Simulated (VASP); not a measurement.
Here is a VASP 6.6.1 calculation.

The input INCAR:

```
ALGO = Normal
EDIFF = 1E-6
ENCUT = 520
GGA = PE
ISIF = 2
ISMEAR = 0
LASPH = True
LCHARG = True
LELF = True
LREAL = False
LVHAR = True
LWAVE = False
NBANDS = 14
NELM = 100
PREC = Accurate
SIGMA = 0.1
```

KPOINTS

```
k-points
0
Gamma
  6 6 6
```

Contents of POSCAR:

```
HfMg2
1.0
    0.0000000000      3.4680553212      3.4680553212
    3.4680553212      0.0000000000      3.4680553212
    3.4680553212      3.4680553212      0.0000000000
Mg Hf
2 1
Direct
    0.2500000000      0.2500000000      0.2500000000
    0.7500000000      0.7500000000      0.7500000000
    0.0000000000      0.0000000000      0.0000000000
```

Potentials or basis: VASP PAW PBE potentials, release 64 (Mg, Hf_pv).

The run is started by

```bash
$ cat potpaw_PBE.64/Mg/POTCAR potpaw_PBE.64/Hf_pv/POTCAR > POTCAR
$ mpirun -np 1 vasp_std > vasp.out
```

Q: Estimate the pressure.

A: 0.1 GPa.

Q: Predict the band gap on the k mesh.

A: Zero (bands 7 and 8 overlap by 0.24 eV).

Caveat: spin-orbit coupling is left out, which moves the levels of the heavy elements.

Cost: the PBE single point behind this (3 atoms in its input) took 19 s on one MPI rank of Intel Xeon Platinum 8259CL (Skylake/Cascade Lake). The host was shared with other jobs, which can slow a run.
